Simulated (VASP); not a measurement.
# ZrN (Fm-3m) in VASP: relaxation of cell and atoms with PBEsol

Aim: the relaxation of cell and atoms of ZrN with PBEsol.

Everything below comes from runs of VASP 6.6.1. Logs are shortened: lines on timing, memory, paths and dates and some standing lists are left out, and cuts for length are marked.

## 1. The cell of the first run

The structure is cubic, space group Fm-3m (No. 225). The conventional cell has a = 4.600 Å, b = 4.600 Å, c = 4.600 Å, α = 90.00°, β = 90.00°, γ = 90.00°. Within 3.0 Å of Zr (site symmetry m-3m) lie 6 N at 2.30 Å. Within 3.0 Å of N (site symmetry m-3m) lie 6 Zr at 2.30 Å.

## 2. Relaxation of cell and atoms, PBEsol

Input file INCAR:

```
ALGO     = Normal         # electronic algorithm
EDIFF    = 1E-7           # SCF threshold, eV
EDIFFG   = -0.01          # ionic threshold
ENCUT    = 600            # plane-wave cutoff, eV
GGA      = PS             # functional
GGA_COMPAT= False        
IBRION   = 2              # ionic algorithm
ISIF     = 3              # what is computed and relaxed
ISMEAR   = 1              # smearing method
ISYM     = 0            
LASPH    = True           # aspherical terms in the spheres
LCHARG   = False          # write CHGCAR
LREAL    = False          # projectors in reciprocal space
LWAVE    = False          # write WAVECAR
NELM     = 120            # most SCF steps
NELMIN   = 4            
NSW      = 80             # ionic steps
PREC     = Accurate       # precision mode
SIGMA    = 0.02           # smearing width, eV
```

Input file KPOINTS:

```
Automatic mesh
0
Gamma
  12 12 12
  0.5 0.5 0.5
```

Input file POSCAR:

```
ZrN
1.0
    0.0000000000      2.3000000000      2.3000000000
    2.3000000000      0.0000000000      2.3000000000
    2.3000000000      2.3000000000      0.0000000000
Zr N
1 1
Direct
    0.5000000000      0.5000000000      0.5000000000
    0.0000000000      0.0000000000      0.0000000000
```

Potentials or basis: VASP PAW PBE potentials, release 64 (Zr_sv, N).

Command:

```sh
$ cat potpaw_PBE.64/Zr_sv/POTCAR potpaw_PBE.64/N/POTCAR > POTCAR
$ mpirun -np 1 vasp_std > vasp.out
```

OUTCAR:

```text
EDIFF = 1E-7
   EDIFFG = -0.01
   ENCUT = 600
   GGA = PS
   IBRION = 2
   ISIF = 3
   ISMEAR = 1
   ISYM = 0
   LASPH = True
   LREAL = False
   NELM = 120
   NELMIN = 4
   NSW = 80
   PREC = Accurate

 ion  position               nearest neighbor table
   1  0.500  0.500  0.500-   2 2.30   2 2.30   2 2.30   2 2.30   2 2.30   2 2.30
   2  0.000  0.000  0.000-   1 2.30   1 2.30   1 2.30   1 2.30   1 2.30   1 2.30

IMPORTANT INFORMATION: All symmetrisations will be switched off!
NOSYMM: (Re-)initialisation of all symmetry stuff for point group C_1.

----------------------------------------------------------------------------------------

                                     Primitive cell

  volume of cell :      24.3340

  direct lattice vectors                    reciprocal lattice vectors
     0.000000000  2.300000000  2.300000000    -0.217391304  0.217391304  0.217391304
     2.300000000  0.000000000  2.300000000     0.217391304 -0.217391304  0.217391304
     2.300000000  2.300000000  0.000000000     0.217391304  0.217391304 -0.217391304

  length of vectors
     3.252691193  3.252691193  3.252691193     0.376532784  0.376532784  0.376532784

  position of ions in fractional coordinates (direct lattice)
     0.500000000  0.500000000  0.500000000
     0.000000000  0.000000000  0.000000000

  ion indices of the primitive-cell ions
   primitive index   ion index
                 1           1
                 2           2

----------------------------------------------------------------------------------------

 KPOINTS: Automatic mesh

Automatic generation of k-mesh.
 Grid dimensions read from file:
 generate k-points for:   12   12   12

 Generating k-lattice:

  Cartesian coordinates                     Fractional coordinates (reciprocal lattice)
    -0.018115942  0.018115942  0.018115942     0.083333333  0.000000000  0.000000000
     0.018115942 -0.018115942  0.018115942     0.000000000  0.083333333  0.000000000
     0.018115942  0.018115942 -0.018115942     0.000000000  0.000000000  0.083333333

  Length of vectors
     0.031377732  0.031377732  0.031377732

  Shift w.r.t. Gamma in fractional coordinates (k-lattice)
     0.500000000  0.500000000  0.500000000

 Subroutine IBZKPT returns following result:
 ===========================================

 Found   3456 irreducible k-points:

 Following reciprocal coordinates:
            Coordinates               Weight
  0.041667  0.041667  0.041667      2.000000
  0.041667  0.000000  0.000000      2.000000
  0.000000  0.000000 -0.041667      2.000000
  0.000000  0.041667  0.000000      2.000000
  0.125000  0.041667  0.041667      2.000000
  0.041667  0.125000  0.041667      2.000000
[... 16 lines left out ...]
  0.000000  0.166667 -0.041667      2.000000
  0.166667  0.000000 -0.041667      2.000000
 [... further k-points ...]
   k-points           NKPTS =   3456   k-points in BZ     NKDIM =   3456   number of bands    NBANDS=     12
   number of dos      NEDOS =    301   number of ions     NIONS =      2
   total plane-waves  NPLWV =  21952
   dimension x,y,z NGX =    28 NGY =   28 NGZ =   28
   dimension x,y,z NGXF=    56 NGYF=   56 NGZF=   56
   ions per type =               1   1
   NGX,Y,Z   is equivalent  to a cutoff of  14.31, 14.31, 14.31 a.u.
   NGXF,Y,Z  is equivalent  to a cutoff of  28.62, 28.62, 28.62 a.u.
 SYSTEM =  unknown system
   PREC   = accura    normal or accurate (medium, high low for compatibility)
   ISTART =      0    job   : 0-new  1-cont  2-samecut
   ICHARG =      2    charge: 1-file 2-atom 10-const
   ISPIN  =      1    spin polarized calculation?
   LNONCOLLINEAR =      F non collinear calculations
   LSORBIT =      F    spin-orbit coupling
   LASPH  =      T    aspherical Exc in radial PAW
   ENCUT  =  600.0 eV  44.10 Ry    6.64 a.u.   6.50  6.50  6.50*2*pi/ulx,y,z
   NELM   =    120;   NELMIN=  4; NELMDL= -5     # of ELM steps
   EDIFF  = 0.1E-06   stopping-criterion for ELM
   LREAL  =      F    real-space projection
   EDIFFG = -.1E-01   stopping-criterion for IOM
   NSW    =     80    number of steps for IOM
   IBRION =      2    ionic relax: 0-MD 1-quasi-New 2-CG
   NFREE  =      1    steps in history (QN), initial steepest desc. (CG)
   ISIF   =      3    stress and relaxation
   ISYM   =      0    0-nonsym 1-usesym 2-fastsym
   POTIM  = 0.5000    time-step for ionic-motion
   TEBEG  =    0.0;   TEEND  =   0.0 temperature during run
   PSTRESS=    0.0 pullay stress
   NELECT =      17.0000    total number of electrons
   NUPDOWN=      -1.0000    fix difference up-down
   EMIN   =  10.00;   EMAX   =-10.00  energy-range for DOS
   EFERMI =   0.00;   METHOD = LEGACY
   ISMEAR =     1;   SIGMA  =   0.02  broadening in eV -4-tet -1-fermi 0-gaus
   EFERMI_NEDOS =   21; number of points for ismear=-14 and -15
   IALGO  =     38    algorithm
   IMIX   =      4    mixing-type and parameters
     AMIX     =   0.40;   BMIX     =  1.00
     AMIX_MAG =   1.60;   BMIX_MAG =  1.00
  volume/ion in A,a.u.               =      12.17        82.11
  Fermi-wavevector in a.u.,A,eV,Ry     =   1.452624  2.745062 28.709889  2.110117
  Thomas-Fermi vector in A             =   2.569985
   LORBIT       =      0    0 simple, 1 ext, 2 COOP (PROOUT), +10 PAW based schemes
   GGA     = PS    functional components
   LHFCALC =     F    Hartree Fock is set to
   AEXX    =    0.0000 exact exchange contribution
   IVDW    =     0    specifies the selected vdW correction
   LEPSILON=     F    determine dielectric tensor
   LRPA    =     F    only Hartree local field effects (RPA)
 conjugate gradient relaxation of ions
 non-spin polarized calculation
 Methfessel and Paxton  Order N= 1 SIGMA  =   0.02
  energy-cutoff  :      600.00
  volume of cell :       24.33
 maximum number of plane-waves:       851
 NGX is ok and might be reduce to    28

--------------------------------------- Ionic step        1  -------------------------------------------

 number of electron      17.0000000 magnetization

 Free energy of the ion-electron system (eV)
  ---------------------------------------------------
  ext. energy  EPLUGINS =         0.00000000
  ---------------------------------------------------
  free energy    TOTEN  =       -21.53522931 eV

  energy without entropy =      -21.53523403  energy(sigma->0) =      -21.53523089

------------------------ aborting loop because EDIFF is reached ----------------------------------------

  FORCE on cell =-STRESS in cart. coord.  units (eV):
  Direction    XX          YY          ZZ          XY          YZ          ZX
  --------------------------------------------------------------------------------------
  -------------------------------------------------------------------------------------
  Total       -1.1596708     -1.1596706     -1.1596705     -0.0000014     -0.0000009      0.0000001
  in kB      -76.3540000    -76.3539913    -76.3539845     -0.0000931     -0.0000575      0.0000039
  external PRESSURE =     -76.3539919 kB  Pullay stress =       0.0000000 kB

 VOLUME and BASIS-vectors are now :
 -----------------------------------------------------------------------------
  energy-cutoff  :      600.00
  volume of cell :       24.33
      direct lattice vectors                 reciprocal lattice vectors
     0.000000000  2.300000000  2.300000000    -0.217391304  0.217391304  0.217391304
     2.300000000  0.000000000  2.300000000     0.217391304 -0.217391304  0.217391304
     2.300000000  2.300000000  0.000000000     0.217391304  0.217391304 -0.217391304
[... 37 lines left out ...]
 POSITION                                       TOTAL-FORCE (eV/Angst)
 -----------------------------------------------------------------------------------
      2.23566      2.23566      2.23566         0.000000      0.000000     -0.000000
      2.23566     -0.00000      2.23566        -0.000000     -0.000000      0.000000
 -----------------------------------------------------------------------------------
    total drift:                               -0.000000      0.000000     -0.000000

  FREE ENERGIE OF THE ION-ELECTRON SYSTEM (eV)
  ---------------------------------------------------
  free  energy   TOTEN  =       -21.4908553443 eV

  energy  without entropy=      -21.4908611371  energy(sigma->0) =      -21.49085728

--------------------------------------- Ionic step        3  -------------------------------------------

 number of electron      17.0000000 magnetization

 Free energy of the ion-electron system (eV)
  ---------------------------------------------------
  ext. energy  EPLUGINS =         0.00000000
  ---------------------------------------------------
  free energy    TOTEN  =       -21.55301861 eV

  energy without entropy =      -21.55302317  energy(sigma->0) =      -21.55302013

 E-fermi :  12.0428     XC(G=0): -12.7845

 val. band max:       12.0355868730   @ k =   0.1250   0.1667  -0.2500
 cond. band min:      12.0563831898   @ k =   0.1667   0.3333  -0.4583
 fundamental gap:      0.0207963168
 Fermi energy:        12.0427778555

 k-point     1 :       0.0417    0.0417    0.0417
  band No.  band energies     occupation
      1     -37.3158      2.00000
      2     -14.9711      2.00000
      3     -14.9483      2.00000
      4     -14.9483      2.00000
      5      -4.1734      2.00000
      6       9.2510      2.00000
      7       9.3029      2.00000
      8       9.3029      2.00000
      9      11.7078      2.00000
     10      11.7078      2.00000
     11      11.7132      2.00000
     12      13.8349      0.00000

 k-point     2 :       0.0417    0.0000    0.0000
  band No.  band energies     occupation
      1     -37.3158      2.00000
      2     -14.9711      2.00000
      3     -14.9483      2.00000
      4     -14.9483      2.00000
      5      -4.1734      2.00000
      6       9.2510      2.00000
      7       9.3029      2.00000
      8       9.3029      2.00000
      9      11.7078      2.00000
     10      11.7078      2.00000
     11      11.7132      2.00000
     12      13.8349      0.00000
[... 316 lines left out ...]
 k-point    24 :       0.1667    0.0000   -0.0417
  band No.  band energies     occupation
      1     -37.2716      2.00000
      2     -15.3512      2.00000
      3     -15.0019      2.00000
      4     -14.9642      2.00000
      5      -3.5444      2.00000
      6       7.3196      2.00000
      7       7.8996      2.00000
      8       8.2390      2.00000
      9      12.2017     -0.00000
     10      12.3432     -0.00000
     11      12.9021      0.00000
     12      15.2249      0.00000

 [... further k-points ...]

------------------------ aborting loop because EDIFF is reached ----------------------------------------

  FORCE on cell =-STRESS in cart. coord.  units (eV):
  Direction    XX          YY          ZZ          XY          YZ          ZX
  --------------------------------------------------------------------------------------
  -------------------------------------------------------------------------------------
  Total       -0.0194192     -0.0194192     -0.0194193      0.0000002     -0.0000000     -0.0000002
  in kB       -1.3172606     -1.3172644     -1.3172659      0.0000154     -0.0000017     -0.0000154
  external PRESSURE =      -1.3172636 kB  Pullay stress =       0.0000000 kB

 VOLUME and BASIS-vectors are now :
 -----------------------------------------------------------------------------
  energy-cutoff  :      600.00
  volume of cell :       23.62
      direct lattice vectors                 reciprocal lattice vectors
    -0.000000027  2.277263352  2.277263354    -0.219561778  0.219561779  0.219561782
     2.277263368 -0.000000045  2.277263372     0.219561778 -0.219561776  0.219561779
     2.277263339  2.277263341 -0.000000016     0.219561784  0.219561782 -0.219561779

 POSITION                                       TOTAL-FORCE (eV/Angst)
 -----------------------------------------------------------------------------------
      2.27726      2.27726      2.27726         0.000000      0.000000     -0.000000
      2.27726     -0.00000      2.27726        -0.000000     -0.000000      0.000000
 -----------------------------------------------------------------------------------
    total drift:                               -0.000000     -0.000000      0.000000

  FREE ENERGIE OF THE ION-ELECTRON SYSTEM (eV)
  ---------------------------------------------------
  free  energy   TOTEN  =       -21.5530186120 eV

  energy  without entropy=      -21.5530231728  energy(sigma->0) =      -21.55302013

 reached required accuracy - stopping structural energy minimisation
```

It took 46 min on 1 thread of Oxide Virtual Turin-like, shared host; peak memory 1.4 GiB.

What came out:

- Free energy: -21.5530 eV
- Relaxed volume: 11.81 Å³/atom
- Relaxed cell: a = 3.221 Å, b = 3.221 Å, c = 3.221 Å, α = 60.00°, β = 60.00°, γ = 60.00°
- Space group after relaxing (to 0.1 Å): Fm-3m (No. 225)
- Energy gained by relaxing: 8.9 meV/atom
- Ionic steps: 3
- Pressure after relaxing: -0.1 GPa
- Band gap on the k mesh: zero (an odd number of electrons rules out a gap without spin polarisation)

The path:
| step | energy change (eV) | largest force (eV/Å) | pressure (GPa) | volume (Å³) |
| --- | --- | --- | --- | --- |
| 1 | 0.0000 | 0.0000 | -7.64 | 24.33 |
| 2 | 0.0444 | 0.0000 | 16.62 | 22.35 |
| 3 | -0.0178 | 0.0000 | -0.13 | 23.62 |

Final structure:
```yaml
crystal:
  lattice:
    - [0.00000, 2.27726, 2.27726]
    - [2.27726, 0.00000, 2.27726]
    - [2.27726, 2.27726, 0.00000]
  atoms:
    - { symbol: Zr, position: [0.50000, 0.50000, 0.50000] }
    - { symbol: N, position: [0.00000, 0.00000, 0.00000] }
```

Caveat: the PAW data sets were made with another functional, which shifts forces and pressure a little; an odd number of electrons without spin polarisation forces a metal; a magnetic or distorted state may lie lower.

The gap in the log of VASP goes by the Fermi energy; the results here count the filled bands.